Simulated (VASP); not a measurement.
The system is SiN.

```
CELL_PARAMETERS angstrom
5.56857 0.00000 0.00000
0.00000 4.16875 0.00000
0.00000 0.00000 2.71374
ATOMIC_POSITIONS crystal
Si 0.25000 0.38324 0.25000
Si 0.25000 0.61676 0.75000
Si 0.75000 0.61676 0.75000
Si 0.75000 0.38324 0.25000
N 0.00000 0.16972 0.16910
N 0.50000 0.83028 0.66910
N 0.50000 0.16972 0.33090
N 0.00000 0.83028 0.83090
```

The cell was generated, and may not be a known phase.

- Program: VASP 6.6.1
- Task: relaxation of cell and atoms
- Functional: PBE
- Potentials or basis: VASP PAW PBE potentials, release 64 (Si, N)
- Cutoff: 600 eV
- k mesh: 4 × 4 × 6
- Occupations: gaussian, width 0.1 eV
- Spin: no spin polarisation

At the start: pressure 192.4 GPa; volume 7.87 Å³/atom.

Task: Where does the relaxation end?

Result: Over 46 steps the energy falls by 3362.2 meV/atom and the volume is 14.09 Å³/atom (+79.0 %); space group Pmna (No. 53, to 0.1 Å) before, Pmma (No. 51, to 0.1 Å).

The path:
| step | energy change (eV) | largest force (eV/Å) | pressure (GPa) | volume (Å³) |
| --- | --- | --- | --- | --- |
| 1 | 0.0000 | 27.5944 | 192.41 | 63.00 |
| 3 | -17.3088 | 2.1086 | -7.82 | 171.44 |
| 5 | -17.6318 | 3.1371 | 2.08 | 154.60 |
| 7 | -18.1845 | 0.4583 | -16.78 | 164.61 |
| 9 | -19.9240 | 1.9348 | 1.33 | 139.36 |
| 11 | -21.2257 | 3.2052 | 9.82 | 133.26 |
| 13 | -21.3921 | 3.9240 | 17.90 | 128.81 |
| 15 | -22.3695 | 4.0146 | 21.97 | 126.39 |
| 17 | -22.8403 | 4.1091 | 27.15 | 123.02 |
| 19 | -23.6791 | 1.9025 | -1.64 | 127.63 |
| 21 | -24.4861 | 0.5708 | 6.93 | 126.40 |
| 23 | -25.4528 | 1.7607 | -3.67 | 130.35 |
| 25 | -25.5828 | 1.4603 | -1.61 | 129.27 |
| 27 | -26.0793 | 0.9902 | 1.16 | 125.57 |
| 29 | -26.2012 | 1.4906 | 3.43 | 122.27 |
| 31 | -26.3802 | 0.9012 | -3.14 | 122.30 |
| 33 | -26.6236 | 0.6841 | -1.61 | 118.92 |
| 35 | -26.8183 | 0.2612 | 1.20 | 112.33 |
| 37 | -26.8514 | 0.1490 | -0.19 | 113.68 |
| 39 | -26.8765 | 0.1529 | -2.11 | 113.98 |
| 41 | -26.8933 | 0.0765 | -0.94 | 113.29 |
| 43 | -26.8975 | 0.0410 | 0.02 | 112.74 |
| 45 | -26.8975 | 0.0402 | -0.01 | 112.76 |
| 46 | -26.8977 | 0.0387 | 0.02 | 112.76 |

Final structure:
```cif
data_structure
_symmetry_space_group_name_H-M 'P 1'
_symmetry_Int_Tables_number 1
_cell_length_a 5.9305
_cell_length_b 5.5798
_cell_length_c 3.4075
_cell_angle_alpha 90.000
_cell_angle_beta 90.000
_cell_angle_gamma 90.000
_cell_volume 112.76
loop_
_atom_site_label
_atom_site_type_symbol
_atom_site_fract_x
_atom_site_fract_y
_atom_site_fract_z
_atom_site_occupancy
Si1 Si 0.25000 0.16408 0.25000 1
Si2 Si 0.25000 0.83592 0.75000 1
Si3 Si 0.75000 0.83592 0.75000 1
Si4 Si 0.75000 0.16408 0.25000 1
N1 N 0.00000 0.29550 0.24478 1
N2 N 0.50000 0.70450 0.74478 1
N3 N 0.50000 0.29550 0.25522 1
N4 N 0.00000 0.70450 0.75522 1
```

Caveat: the k points lie up to 0.31 Å⁻¹ apart in the final cell, too coarse for converged energies and pressures of a metal; the volume moved by over 15 % at a fixed basis, so the end points are rough.

Run time: the PBE cell relaxation behind this (8 atoms in its input) needed 23 min (wall time) on one MPI rank of AMD EPYC 7R13 (Zen 3). Launch command: `mpirun -np 1 vasp_std > vasp.out`. The host was shared, so the time is rough.
